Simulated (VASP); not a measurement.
# BiB2Sb: single point with PBE

Crystal: BiB2Sb.

```
CELL_PARAMETERS angstrom
3.79320 0.00000 0.00000
0.00000 3.79320 0.00000
0.00000 0.00000 5.36456
ATOMIC_POSITIONS crystal
Sb 0.00000 0.00000 0.00000
B 0.00000 0.50000 0.76182
B 0.50000 0.00000 0.23818
Bi 0.50000 0.50000 0.50000
```

```yaml
Program: VASP 6.6.1
Task: single point
Functional: PBE
Potentials_or_basis: VASP PAW PBE potentials, release 64 (Sb, B, Bi_d)
Cutoff: 500 eV
k_mesh: 4 × 4 × 2
Occupations: gaussian, width 0.01 eV
Spin: no spin polarisation
Dipole_correction: no
Further_INCAR_settings: ALGO = Normal; EDIFF = 1e-06; NBANDS = 21
```

```json
{
  "Pressure": "1.5 GPa",
  "Largest force": "0.009 eV/Å",
  "Band gap on the k mesh": "0.65 eV (least direct gap 0.84 eV)"
}
```

Forces on the atoms (eV/Å):
```
Sb   0.000  0.000  0.000
B    0.000  0.000  0.009
B    0.000  0.000 -0.009
Bi   0.000  0.000  0.000
```

Stress tensor (GPa, compression positive):
```
2.01 0.00 0.00
0.00 2.01 0.00
0.00 0.00 0.51
```

Levels at points of the mesh, in eV from the valence-band top:
```csv
k point,band 11,band 12,band 13,band 14,band 15,band 16
"(0.00, 0.00, 0.00)",-0.13,0.00,0.00,0.84,1.00,1.55
"(0.50, 0.00, 0.00)",-4.37,-2.06,-1.45,2.19,2.50,4.51
"(0.50, 0.50, 0.00)",-3.57,-3.57,-3.36,0.65,0.79,0.79
"(0.00, 0.00, 0.50)",-2.64,-2.07,-2.07,0.79,1.47,2.92
"(0.50, 0.00, 0.50)",-1.69,-1.59,-1.31,0.67,1.35,3.82
"(0.50, 0.50, 0.50)",-4.73,-4.40,-4.32,3.62,3.95,3.95
```

Wall time 24 s on 1 thread of Intel(R) Xeon(R) Processor (Emerald Rapids) (shared host), peak memory 0.18 GiB.

Caveat: the k points lie up to 0.59 Å⁻¹ apart; spin-orbit coupling is left out, which moves the levels of the heavy elements. A k mesh can miss the band edges.
